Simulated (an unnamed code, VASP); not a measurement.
# S in VASP and in the unnamed code

INCAR

```
SYSTEM = S
PREC = Accurate
ENCUT = 600
EDIFF = 1E-6
ISMEAR = 0
SIGMA = 0.1
LREAL = .FALSE.
LASPH = .TRUE.
NELM = 80
ALGO = Normal
ISIF = 3
LWAVE = .FALSE.
LCHARG = .FALSE.
GGA = PS
IBRION = 2
NSW = 100
EDIFFG = -0.01
```

File KPOINTS:

```
Automatic mesh
0
G
  18 18 18
  0 0 0
```

POSCAR

```
S
1.0
    1.9298235805      1.1141841637      3.1287487775
   -1.9298235805      1.1141841637      3.1287487775
    0.0000000000     -2.2283683274      3.1287487775
S
2
Direct
    0.1971224313      0.1971224313      0.1971224313
    0.8028775687      0.8028775687      0.8028775687
```

Input for the unnamed code:

```yaml
crystal:
  lattice:
    - [1.9298235985, 1.1141841741, 3.1287481969]
    - [-1.9298235985, 1.1141841741, 3.1287481969]
    - [0.0, -2.2283683482, 3.1287481969]
  atoms:
    - { symbol: S, position: [0.1971224356, 0.1971224356, 0.1971224356] }
    - { symbol: S, position: [0.8028775644, 0.8028775644, 0.8028775644] }
basis:
  ecutwfc: 420
kpoints:
  mp_grid: { grid: [18, 18, 18] }
hamiltonian:
  xc: pbesol
scf:
  occupations: { method: gaussian, width: 0.1 }
output:
  forces: true
  stress: true
  eigenvalues: true
relax:
  adjacent_minimum: "off"
  f_tol: 0.01
  max_steps: 80
  cell: { stress_tol: 0.05 }
```

Alike in both runs: task relaxation of cell and atoms; functional PBEsol; k mesh 18 × 18 × 18; occupations gaussian, width 0.1 eV; no spin polarisation.

|  | VASP | unnamed code |
| --- | --- | --- |
| version | VASP 6.6.1 | unnamed code |
| potentials or method | VASP PAW PBE potentials, release 64 (S) | scalar-relativistic, plane waves, PAW |
| plane-wave cutoff (eV) | 600 | 420 |
| valence electrons in the cell | 12 | 12 |

|  | VASP | unnamed code | unnamed code less VASP |
| --- | --- | --- | --- |
| gap on the k mesh at the Fermi level, each at its own relaxed structure (eV) | none | none | - |
| relaxed volume (Å³/atom) | 20.06 | 19.99 | -0.065 |
| relaxed length of the cell vector where the two differ most in proportion (Å) | 3.807 | 3.800 | -0.0066 |

VASP's potentials were made for PBE, not for PBEsol. A gap of «none» marks a metal or a gap that the smearing closes.

Time and hardware:

- unnamed code: 8.2 s of wall time on 4 threads (processor not recorded), started by `dft run input.yaml --threads 4 --pin off --max-ram 8192MiB --backend cpu --events-out ev --progress --plain --runs-dir out`.

Each time is that of a single run on a shared host, so it is rough. The unnamed code's time covers its whole relaxation, of 5 steps. The unnamed code was a development build.
